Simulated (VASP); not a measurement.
# TeAs2 in VASP: notebook, part 2 of 2

VASP 6.6.1. Earlier steps stand in the parts before.

**3. Single point, PBEsol**

This run uses another cell than the first one, of 24.80 Å³/atom, 0.982 times its volume.

File INCAR:

```
SYSTEM = TeAs2
ALGO = Normal
EDIFF = 1E-6
ENCUT = 520
GGA = PS
ISIF = 2
ISMEAR = 0
LASPH = .TRUE.
LCHARG = .TRUE.
LELF = .TRUE.
LREAL = .FALSE.
LVHAR = .TRUE.
LWAVE = .FALSE.
NBANDS = 25
NELM = 60
PREC = Accurate
SIGMA = 0.1
```

File KPOINTS:

```
k-points
0
G
  10 10 10
  0 0 0
```

File POSCAR:

```
TeAs2
1.0
   -3.5564540000      3.5564540000      2.9405160000
    3.5564540000     -3.5564540000      2.9405160000
    3.5564540000      3.5564540000     -2.9405160000
Te As
2 4
Direct
    0.7500000000      0.2500000000      0.5000000000
    0.0000000000      0.0000000000      0.0000000000
    0.3750000000      0.6250000000      0.2500000000
    0.3750000000      0.1250000000      0.7500000000
    0.3750000000      0.6250000000      0.7500000000
    0.8750000000      0.6250000000      0.2500000000
```

Potentials or basis: VASP PAW PBE potentials, release 64 (Te, As).

Launch:

```sh
cat potpaw_PBE.64/Te/POTCAR potpaw_PBE.64/As/POTCAR > POTCAR
mpirun -np 1 vasp_std > vasp.out
```

It took 5.4 min on 1 thread of Intel Xeon 6975P-C, shared host; peak memory 0.53 GiB.

The run converged. Its results:

```yaml
Free_energy: -26.3476 eV
Pressure: -3.7 GPa
Band_gap_on_the_k_mesh: zero (band 16 reaches 5.90 eV, above the bottom of band 17 at 5.31 eV)
```

Stress tensor (GPa, compression positive):
```
-3.18  0.00  0.00
 0.00 -3.18  0.00
 0.00  0.00 -4.66
```

Levels at points of the mesh, in eV from the Fermi level:
| k point | band 13 | band 14 | band 15 | band 16 | band 17 | band 18 | band 19 | band 20 |
| --- | --- | --- | --- | --- | --- | --- | --- | --- |
| (0.00, 0.00, 0.00) | -2.75 | -2.08 | -2.08 | -0.68 | 1.70 | 3.04 | 3.04 | 3.82 |
| (0.50, 0.00, 0.00) | -1.55 | -0.87 | -0.34 | -0.33 | -0.15 | 0.22 | 1.40 | 1.65 |
| (0.50, 0.50, 0.00) | -1.12 | -1.12 | -0.96 | -0.96 | -0.22 | -0.22 | 2.00 | 2.00 |
| (0.50, 0.50, 0.50) | -0.74 | -0.74 | 0.08 | 0.08 | 0.15 | 0.15 | 0.75 | 0.75 |

Caveat: the PAW data sets were made with another functional, which shifts forces and pressure a little; spin-orbit coupling is left out, which moves the levels of the heavy elements.

**4. Single point, PBEsol**

This run uses another cell than the first one, of 24.80 Å³/atom, 0.982 times its volume.

File INCAR:

```
PREC = Accurate
ENCUT = 520
EDIFF = 1E-6
ISMEAR = 0
SIGMA = 0.1
LREAL = False
LASPH = True
NELM = 80
ALGO = Normal
ISIF = 2
LWAVE = False
LCHARG = True
GGA = PS
LELF = True
LVHAR = True
NBANDS = 25
```

File KPOINTS:

```
regular mesh
0
Gamma
  12 12 12
```

POSCAR is that of step 3.

Launch:

```sh
cat potpaw_PBE.64/Te/POTCAR potpaw_PBE.64/As/POTCAR > POTCAR
mpirun -np 1 vasp_std > vasp.out
```

It took 8.6 min on 1 thread of Intel Xeon 6975P-C, shared host; peak memory 0.68 GiB.

The run converged. Its results:

| Property | Result |
| --- | --- |
| Free energy | -26.3456 eV |
| Pressure | -3.7 GPa |
| Band gap on the k mesh | zero (band 16 reaches 5.86 eV, above the bottom of band 17 at 5.31 eV) |

Stress tensor (GPa, compression positive):
```
-3.14  0.00  0.00
 0.00 -3.14  0.00
 0.00  0.00 -4.69
```

Levels at points of the mesh, in eV from the Fermi level:
```tsv
k point	band 13	band 14	band 15	band 16	band 17	band 18	band 19	band 20
(0.00, 0.00, 0.00)	-2.75	-2.09	-2.09	-0.68	1.69	3.04	3.04	3.81
(0.50, 0.00, 0.00)	-1.55	-0.88	-0.34	-0.34	-0.15	0.22	1.40	1.64
(0.50, 0.50, 0.00)	-1.13	-1.13	-0.97	-0.97	-0.23	-0.23	2.00	2.00
(0.50, 0.50, 0.50)	-0.75	-0.75	0.07	0.07	0.14	0.14	0.74	0.74
```

Caveat: the PAW data sets were made with another functional, which shifts forces and pressure a little; spin-orbit coupling is left out, which moves the levels of the heavy elements.

**5. Single point, PBEsol**

This run uses another cell than the first one, of 24.80 Å³/atom, 0.982 times its volume.

File INCAR:

```
ALGO = Normal
EDIFF = 1E-6
ENCUT = 500
GGA = PS
GGA_COMPAT = F
ISIF = 2
ISMEAR = 0
LASPH = T
LCHARG = T
LELF = T
LREAL = F
LVHAR = T
LWAVE = F
NBANDS = 25
NELM = 120
PREC = Accurate
SIGMA = 0.1
```

File KPOINTS:

```
Automatic mesh
0
Gamma
  2 2 2
  0.5 0.5 0.5
```

POSCAR is that of step 4.

Launch:

```sh
cat potpaw_PBE.64/Te/POTCAR potpaw_PBE.64/As/POTCAR > POTCAR
mpirun -np 1 vasp_std > vasp.out
```

It used 27 s of CPU time on 1 thread of AMD EPYC 7R13 Processor (Zen 3) (shared host).

Results (log left out):

```
Free energy            : -27.2296 eV
Pressure               : -3.7 GPa
Band gap on the k mesh : 0.54 eV, indirect (least direct gap 0.79 eV)
```

Stress tensor (GPa, compression positive):
```
-3.34  0.00  0.00
 0.00 -3.34  0.00
 0.00  0.00 -4.30
```

Levels at points of the mesh, in eV from the valence-band top:
```
           k point  band 13  band 14  band 15  band 16  band 17  band 18  band 19  band 20
(0.25, 0.25, 0.25)    -1.91    -1.91    -1.77    -1.77     1.37     1.37     1.49     1.49
```

Caveat: the k points lie up to 0.69 Å⁻¹ apart; the PAW data sets were made with another functional, which shifts forces and pressure a little; spin-orbit coupling is left out, which moves the levels of the heavy elements.

**6. Single point, PBEsol**

This run uses another cell than the first one, of 24.80 Å³/atom, 0.982 times its volume.

File INCAR:

```
ALGO = Normal ; EDIFF = 1E-6
ENCUT = 500 ; GGA = PS
GGA_COMPAT = False ; ISIF = 2
ISMEAR = 0 ; LASPH = True
LCHARG = False ; LREAL = False
LWAVE = False ; NBANDS = 25
NELM = 120 ; PREC = Accurate
SIGMA = 0.1
```

File KPOINTS:

```
Automatic mesh
0
Gamma
  4 4 4
  0.5 0.5 0.5
```

POSCAR is that of step 5.

Potentials or basis: VASP PAW PBE potentials, release 64 (Te, As).

Launch:

```sh
cat potpaw_PBE.64/Te/POTCAR potpaw_PBE.64/As/POTCAR > POTCAR
mpirun -np 1 vasp_std > vasp.out
```

OUTCAR:

```text
EDIFF = 1E-6
   ENCUT = 500
   GGA = PS
   ISIF = 2
   ISMEAR = 0
   LASPH = True
   LREAL = False
   NELM = 120
   PREC = Accurate

 ion  position               nearest neighbor table
   1  0.750  0.250  0.500-   4 2.83   6 2.83   5 2.83   3 2.83
   2  0.000  0.000  0.000-   4 2.83   6 2.83   3 2.83   5 2.83
   3  0.375  0.625  0.250-   1 2.83   2 2.83   6 2.91   5 2.91   5 2.91   6 2.91
[... 505 lines left out ...]
  -------------------------------------------------------------------------------------
  Total       -2.6027082     -2.6027082     -4.2841723      0.0000000      0.0000000      0.0000000
  in kB      -28.0296795    -28.0296795    -46.1380866      0.0000000      0.0000000      0.0000000
  external PRESSURE =     -34.0658152 kB  Pullay stress =       0.0000000 kB

 VOLUME and BASIS-vectors are now :
 -----------------------------------------------------------------------------
  energy-cutoff  :      500.00
  volume of cell :      148.77
      direct lattice vectors                 reciprocal lattice vectors
    -3.556454000  3.556454000  2.940516000     0.000000000  0.140589475  0.170038184
     3.556454000 -3.556454000  2.940516000     0.140589475  0.000000000  0.170038184
     3.556454000  3.556454000 -2.940516000     0.140589475  0.140589475  0.000000000

 POSITION                                       TOTAL-FORCE (eV/Angst)
 -----------------------------------------------------------------------------------
      0.00000      3.55645      1.47026         0.000000      0.000000      0.000000
      0.00000      0.00000      0.00000        -0.000000     -0.000000      0.000000
      1.77823     -0.00000      2.20539        -0.000000     -0.000000     -0.000000
      1.77823      3.55645     -0.73513        -0.000000     -0.000000     -0.000000
      3.55645      1.77823      0.73513        -0.000000     -0.000000     -0.000000
     -0.00000      1.77823      3.67564        -0.000000     -0.000000     -0.000000
 -----------------------------------------------------------------------------------
    total drift:                               -0.000000      0.000000      0.000000

  FREE ENERGIE OF THE ION-ELECTRON SYSTEM (eV)
  ---------------------------------------------------
  free  energy   TOTEN  =       -26.4254578578 eV

  energy  without entropy=      -26.4231123871  energy(sigma->0) =      -26.42428512
```

OSZICAR:

```text
N       E                     dE             d eps       ncg     rms          rms(c)
DAV:   1     0.119485334500E+03    0.11949E+03   -0.11733E+04   550   0.102E+03
DAV:   2    -0.169334340528E+02   -0.13642E+03   -0.12757E+03   724   0.159E+02
DAV:   3    -0.263164339109E+02   -0.93830E+01   -0.91902E+01   703   0.425E+01
DAV:   4    -0.264476149759E+02   -0.13118E+00   -0.13089E+00   650   0.587E+00
DAV:   5    -0.264497516897E+02   -0.21367E-02   -0.21360E-02   715   0.825E-01    0.948E+00
DAV:   6    -0.264333868547E+02    0.16365E-01   -0.12009E-02   659   0.518E-01    0.578E+00
DAV:   7    -0.264254535813E+02    0.79333E-02   -0.21424E-02   625   0.663E-01    0.166E-01
DAV:   8    -0.264254560800E+02   -0.24987E-05   -0.67542E-04   692   0.122E-01    0.112E-01
DAV:   9    -0.264254627714E+02   -0.66914E-05   -0.70858E-05   609   0.403E-02    0.382E-02
DAV:  10    -0.264254583960E+02    0.43754E-05   -0.34988E-06   627   0.974E-03    0.129E-02
DAV:  11    -0.264254578578E+02    0.53820E-06   -0.50703E-07   303   0.386E-03
   1 F= -.26425458E+02 E0= -.26424285E+02  d E =-.234547E-02
```

It used 77 s of CPU time on 1 thread of AMD EPYC 7R13 Processor (Zen 3), on a shared host.

Results:

| Quantity | Value |
| --- | --- |
| Free energy | -26.4255 eV |
| Pressure | -3.4 GPa |
| Band gap on the k mesh | 0.27 eV, indirect (least direct gap 0.41 eV) |

Levels at points of the mesh, in eV from the valence-band top:
```csv
k point,band 14,band 15,band 16,band 17,band 18,band 19
"(0.12, 0.12, 0.12)",-1.64,-1.06,-0.96,0.27,1.96,1.98
```

Caveat: the PAW data sets were made with another functional, which shifts forces and pressure a little; spin-orbit coupling is left out, which moves the levels of the heavy elements. A k mesh can miss the band edges.

**7. Overview**

| cell | k mesh | cutoff (eV) | gap on the mesh (eV) | pressure (GPa) |
| --- | --- | --- | --- | --- |
| a = 5.839, b = 5.945, c = 5.800 Å, angles 105.8, 103.7, 119.4°, 6 atoms | 6 × 6 × 6 | 520 | none | -4.7 |
| a = 5.826 Å, angles 104.8, 104.8, 119.4°, 6 atoms | 10 × 10 × 10 | 520 | none | -3.7 |
| a = 5.826 Å, angles 104.8, 104.8, 119.4°, 6 atoms | 12 × 12 × 12 | 520 | none | -3.7 |
| a = 5.826 Å, angles 104.8, 104.8, 119.4°, 6 atoms | 2 × 2 × 2, shifted | 500 | 0.54 | -3.7 |
| a = 5.826 Å, angles 104.8, 104.8, 119.4°, 6 atoms | 4 × 4 × 4, shifted | 500 | 0.27 | -3.4 |

Alike in all rows: task single point; level PBEsol; potentials or basis VASP PAW PBE potentials, release 64 (Te, As); no spin polarisation; smearing gaussian 0.1 eV.

Caveats: some runs use coarse meshes; the PAW data sets were made with another functional, which shifts forces and pressure a little; spin-orbit coupling is left out, which moves the levels of the heavy elements.

Absolute energies hang on the potentials; compare differences alone.
